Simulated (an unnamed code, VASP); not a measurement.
KRe3: VASP beside the unnamed code

```xyz
4
Lattice="3.1315 0.0000 0.0000 0.0000 3.1315 0.0000 0.0000 0.0000 8.6483" Properties=species:S:1:pos:R:3 pbc="T T T"
K     0.0000    0.0000    4.3241
Re    1.5657    1.5657    1.3850
Re    1.5657    1.5657    7.2633
Re    0.0000    0.0000    0.0000
```

Alike in both runs: functional PBE; k mesh 14 × 14 × 6; occupations gaussian, width 0.1 eV; no spin polarisation.

The unnamed code relaxed the structure, and its values are those at the end. VASP's run is a single point on that final structure, the one shown.

|  | VASP | unnamed code |
| --- | --- | --- |
| version | VASP 6.6.1 | unnamed code |
| potentials or method | VASP PAW PBE potentials, release 64 (K_sv, Re) | scalar-relativistic, plane waves, PAW |
| plane-wave cutoff (eV) | 520 | 420 |
| valence electrons in the cell | 30 | 54 |

|  | VASP | unnamed code | unnamed code less VASP |
| --- | --- | --- | --- |
| gap on the k mesh at the Fermi level (eV) | none | none | - |
| pressure (GPa) | -0.4 | 0.0 | +0.36 |
| rms of the force components (eV/Å) | 0.033 | 0.000 | -0.0321 |

A gap of «none» marks a metal or a gap that the smearing closes. VASP's potentials hold 30 valence electrons a cell and the unnamed code's 54, so a difference there can come from the potentials and not from the codes.

Neither program's run includes spin-orbit coupling.

How long it took:

|  | VASP | unnamed code |
| --- | --- | --- |
| wall time | not given | 49 s |
| run on | 1 core | 1 thread |
| processor | AMD EPYC 9R45 (Zen 5) | Intel Xeon Platinum 8488C (Sapphire Rapids) |
| launch command | `mpirun -np 1 vasp_std > vasp.out` | `dft run input.yaml --threads 1 --pin off --max-ram 2560MiB --backend cpu --events-out ev --progress --plain --runs-dir out` |

Each run was timed once on a host shared with other jobs, which can slow it. The unnamed code's time covers its whole relaxation, of 5 steps. The unnamed code was a development build. These times show the scale of the cost.
